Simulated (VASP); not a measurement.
# TiS2 (Cm) in VASP: single point with PBE

Aim: the single point of TiS2 with PBE.

Everything below comes from runs of VASP 6.6.1. Logs are shortened: lines on timing, memory, paths and dates and some standing lists are left out, and cuts for length are marked.

**1. The cell of the first run**

It takes space group Cm (No. 8, monoclinic). Conventional cell: a = 5.911 Å, b = 3.413 Å, c = 6.468 Å, α = 90.00°, β = 90.00°, γ = 90.00°. Within 3.2 Å of Ti (site symmetry m) lie 6 S at 2.42 to 2.45 Å. S (site symmetry m) has 3 Ti at 2.42 to 2.45 Å within 3.2 Å. S (site symmetry m) has 3 Ti at 2.43 Å within 3.2 Å.

**2. Single point, PBE, non-collinear spin, zero start, spin-orbit coupling (atom 2 (S) moved 0.02 Å along y)**

INCAR

```
PREC = Accurate ; ENCUT = 500
EDIFF = 1E-6 ; ISMEAR = 0
SIGMA = 0.05 ; LREAL = False
LASPH = True ; NELM = 200
ALGO = Normal ; ISIF = 2
LWAVE = False ; LCHARG = False
MAGMOM = 0 0 0 0 0 0 0 0 0 ; LORBIT = 11
LSORBIT = True ; GGA_COMPAT = False
LORBMOM = True ; LMAXMIX = 4
GGA = PE ; NBANDS = 37
KPAR = 4
```

KPOINTS

```
regular mesh
0
Gamma
  12 12 6
```

POSCAR

```
TiS2
1.0
    3.4129687387      0.0000000000      0.0000000000
   -1.7064843693      2.9557176301      0.0000000000
    0.0000000000      0.0000000000      6.4679174893
Ti S
1 2
Direct
    0.0000000000      0.0000000000      0.0000000000
    0.3367166065      0.6734332129      0.2196364634
    0.6666666667      0.3333333333      0.7803635366
```

Potentials or basis: VASP PAW PBE potentials, release 64 (Ti_sv, S).

Started as:

```sh
cat potpaw_PBE.64/Ti_sv/POTCAR potpaw_PBE.64/S/POTCAR > POTCAR
mpirun -np 4 vasp_ncl > vasp.out
```

OUTCAR:

```text
PREC = Accurate
   ENCUT = 500
   EDIFF = 1E-6
   ISMEAR = 0
   LREAL = False
   LASPH = True
   NELM = 200
   ISIF = 2
   LORBIT = 11
   LSORBIT = True
   GGA = PE

 ion  position               nearest neighbor table
   1  0.000  0.000  0.000-   2 2.42   2 2.42   3 2.43   3 2.43   3 2.43   2 2.45
   2  0.337  0.673  0.220-   1 2.42   1 2.42   1 2.45
   3  0.667  0.333  0.780-   1 2.43   1 2.43   1 2.43

  LATTYP: Found a hexagonal cell.
 ALAT       =     3.4129687387
 C/A-ratio  =     1.8951001267

  Lattice vectors:

 A1 = (   3.4129687387,   0.0000000000,   0.0000000000)
 A2 = (  -1.7064843693,   2.9557176301,   0.0000000000)
 A3 = (   0.0000000000,   0.0000000000,   6.4679174893)

Analysis of symmetry for initial positions (statically):
=====================================================================
 Subroutine PRICEL returns:
 Original cell was already a primitive cell.

 Routine SETGRP: Setting up the symmetry group for a
 hexagonal supercell.

 Subroutine GETGRP returns: Found  2 space group operations
 (whereof  2 operations were pure point group operations)
 out of a pool of 24 trial point group operations.

The static configuration has the point symmetry C_1h.

Analysis of symmetry for dynamics (positions and initial velocities):
=====================================================================
 Subroutine PRICEL returns:
 Original cell was already a primitive cell.

 Routine SETGRP: Setting up the symmetry group for a
 hexagonal supercell.

 Subroutine GETGRP returns: Found  2 space group operations
 (whereof  2 operations were pure point group operations)
 out of a pool of 24 trial point group operations.

The dynamic configuration has the point symmetry C_1h.

Analysis of structural, dynamic, and magnetic symmetry:
=====================================================================
 Subroutine PRICEL returns:
 Original cell was already a primitive cell.

 Routine SETGRP: Setting up the symmetry group for a
 hexagonal supercell.

 Subroutine GETGRP returns: Found  2 space group operations
 (whereof  2 operations were pure point group operations)
 out of a pool of 24 trial point group operations.

The overall configuration has the point symmetry C_1h.

 Subroutine INISYM returns: Found  2 space group operations
 (whereof  2 operations are pure point group operations),
 and found     1 'primitive' translations

----------------------------------------------------------------------------------------

                                     Primitive cell
[... 1114 lines left out ...]
      0.00000      1.99048      1.42059        -0.000000     -0.069794      0.001543
      1.70648      0.98524      5.04733         0.000000      0.055481      0.001590
 -----------------------------------------------------------------------------------
    total drift:                               -0.000000     -0.000086      0.000053

  FREE ENERGIE OF THE ION-ELECTRON SYSTEM (eV)
  ---------------------------------------------------
  free  energy   TOTEN  =       -19.9717283439 eV

  energy  without entropy=      -19.9710214820  energy(sigma->0) =      -19.97137491

 orbital moment (x)

 # of ion     p       d       tot
 ----------------------------------------
  1        -0.000  -0.000  -0.000
  2         0.000   0.000   0.000
  3        -0.000   0.000  -0.000
 ----------------------------------------
           -0.000  -0.000  -0.000

 orbital moment (y)

 # of ion     p       d       tot
 ----------------------------------------
  1         0.000   0.000   0.000
  2        -0.000   0.000  -0.000
  3        -0.000   0.000  -0.000
 ----------------------------------------
            0.000   0.000   0.000

 orbital moment (z)

 # of ion     p       d       tot
 ----------------------------------------
  1         0.000   0.000   0.000
  2         0.000   0.000   0.000
  3         0.000   0.000   0.000
 ----------------------------------------
            0.000   0.000   0.000

 Spin-Orbit-Coupling matrix elements

 Ion:    1  E_soc:     -0.0107957
 l=   1
     0.0000000    -0.0016836    -0.0017023
    -0.0016836     0.0000000    -0.0016833
    -0.0017023    -0.0016833     0.0000000
 l=   2
     0.0000000    -0.0000278     0.0000000    -0.0000280    -0.0000624
    -0.0000278     0.0000000    -0.0000546    -0.0000450    -0.0000278
     0.0000000    -0.0000546     0.0000000    -0.0000555     0.0000000
    -0.0000280    -0.0000450    -0.0000555     0.0000000    -0.0000276
    -0.0000624    -0.0000278     0.0000000    -0.0000276     0.0000000
 l=   3
     0.0000000     0.0000000     0.0000000     0.0000000     0.0000000     0.0000000     0.0000000
     0.0000000     0.0000000     0.0000000     0.0000000     0.0000000     0.0000000     0.0000000
     0.0000000     0.0000000     0.0000000     0.0000000     0.0000000     0.0000000     0.0000000
     0.0000000     0.0000000     0.0000000     0.0000000     0.0000000     0.0000000     0.0000000
[... 29 lines left out ...]
 l=   2
     0.0000000     0.0000000     0.0000000     0.0000000     0.0000000
     0.0000000     0.0000000     0.0000000     0.0000000     0.0000000
     0.0000000     0.0000000     0.0000000     0.0000000     0.0000000
     0.0000000     0.0000000     0.0000000     0.0000000     0.0000000
     0.0000000     0.0000000     0.0000000     0.0000000     0.0000000
 l=   3
     0.0000000     0.0000000     0.0000000     0.0000000     0.0000000     0.0000000     0.0000000
     0.0000000     0.0000000     0.0000000     0.0000000     0.0000000     0.0000000     0.0000000
     0.0000000     0.0000000     0.0000000     0.0000000     0.0000000     0.0000000     0.0000000
     0.0000000     0.0000000     0.0000000     0.0000000     0.0000000     0.0000000     0.0000000
     0.0000000     0.0000000     0.0000000     0.0000000     0.0000000     0.0000000     0.0000000
     0.0000000     0.0000000     0.0000000     0.0000000     0.0000000     0.0000000     0.0000000
     0.0000000     0.0000000     0.0000000     0.0000000     0.0000000     0.0000000     0.0000000

 total charge

# of ion       s       p       d       tot
------------------------------------------
    1        2.189   6.192   1.787  10.167
    2        1.355   2.376   0.000   3.731
    3        1.355   2.376   0.000   3.731
--------------------------------------------------
tot          4.898  10.943   1.787  17.629

 magnetization (x)

# of ion       s       p       d       tot
------------------------------------------
    1       -0.000   0.000   0.000   0.000
    2       -0.000   0.000   0.000  -0.000
    3       -0.000   0.000   0.000  -0.000
--------------------------------------------------
tot         -0.000   0.000   0.000   0.000

 magnetization (y)

# of ion       s       p       d       tot
------------------------------------------
    1        0.000   0.000   0.000   0.000
    2        0.000   0.000   0.000   0.000
    3        0.000   0.000   0.000   0.000
--------------------------------------------------
tot          0.000   0.000   0.000   0.000

 magnetization (z)

# of ion       s       p       d       tot
------------------------------------------
    1        0.000   0.000   0.000   0.000
    2        0.000   0.000   0.000   0.000
    3        0.000   0.000   0.000   0.000
--------------------------------------------------
tot          0.000   0.000   0.000   0.000
```

OSZICAR:

```text
N       E                     dE             d eps       ncg     rms          rms(c)
DAV:   1     0.253693139966E+03    0.25369E+03   -0.10676E+04 34648   0.125E+03
DAV:   2     0.964856160525E+01   -0.24404E+03   -0.23082E+03 36285   0.366E+02
DAV:   3    -0.214854287162E+02   -0.31134E+02   -0.29993E+02 51982   0.125E+02
DAV:   4    -0.237450275282E+02   -0.22596E+01   -0.22503E+01 51965   0.292E+01
DAV:   5    -0.238597816167E+02   -0.11475E+00   -0.11471E+00 49426   0.510E+00    0.147E+01
DAV:   6    -0.209411298148E+02    0.29187E+01   -0.91726E+00 44596   0.457E+01    0.105E+01
DAV:   7    -0.202835447975E+02    0.65759E+00   -0.50392E+00 41708   0.314E+01    0.624E+00
DAV:   8    -0.199875049270E+02    0.29604E+00   -0.69841E-01 39684   0.132E+01    0.228E+00
DAV:   9    -0.199874189770E+02    0.85950E-04   -0.15787E-01 44750   0.277E+00    0.143E+00
DAV:  10    -0.199716290271E+02    0.15790E-01   -0.25361E-02 45338   0.239E+00    0.587E-01
DAV:  11    -0.199725028261E+02   -0.87380E-03   -0.49381E-03 41627   0.856E-01    0.326E-01
DAV:  12    -0.199717848788E+02    0.71795E-03   -0.67599E-04 41462   0.379E-01    0.127E-01
DAV:  13    -0.199717304303E+02    0.54449E-04   -0.13129E-04 46776   0.812E-02    0.668E-02
DAV:  14    -0.199717266662E+02    0.37641E-05   -0.95937E-05 41958   0.588E-02    0.213E-02
DAV:  15    -0.199717325665E+02   -0.59003E-05   -0.19304E-05 50060   0.572E-02    0.263E-02
DAV:  16    -0.199717293321E+02    0.32344E-05   -0.90396E-06 38710   0.377E-02    0.110E-02
DAV:  17    -0.199717283054E+02    0.10267E-05   -0.40070E-06 42642   0.176E-02    0.386E-03
DAV:  18    -0.199717283439E+02   -0.38461E-07   -0.25863E-07 24131   0.463E-03
   1 F= -.19971728E+02 E0= -.19971375E+02  d E =-.706862E-03  mag=     0.0000     0.0000     0.0000
```

stdout:

```text
POSCAR found type information on POSCAR TiS
 POSCAR found :  2 types and       3 ions
 scaLAPACK will be used
 LDA part: xc-table for (Slater+PW92), standard interpolation
 POSCAR, INCAR and KPOINTS ok, starting setup
 FFT: planning ... GRIDC
 FFT: planning ... GRID_SOFT
 FFT: planning ... GRID
 WAVECAR not read
 entering main loop
```

It took 6 min on 4 MPI ranks of Intel Xeon 6975P-C (Granite Rapids), shared host; peak memory 1.4 GiB.

Results:

- Free energy: -19.9717 eV
- Pressure: 0.0 GPa
- Largest force: 0.070 eV/Å
- Net moment: 0.00 μB per cell
- Valence electrons inside the program's atomic spheres: Ti 10.17; S 3.73

Forces on the atoms (eV/Å):
```
Ti   0.000  0.014 -0.003
S    0.000 -0.070  0.002
S    0.000  0.055  0.002
```

Moments on the atoms (μB; x, y, z):
```
Ti  0.00 0.00 0.00
S   0.00 0.00 0.00
S   0.00 0.00 0.00
```

Caveat: the cell differs from its parent crystal (atom 2 (S) moved 0.02 Å along y); this functional lacks dispersion, which binds the layers, so the pressure and a relaxed spacing across them are unreliable.
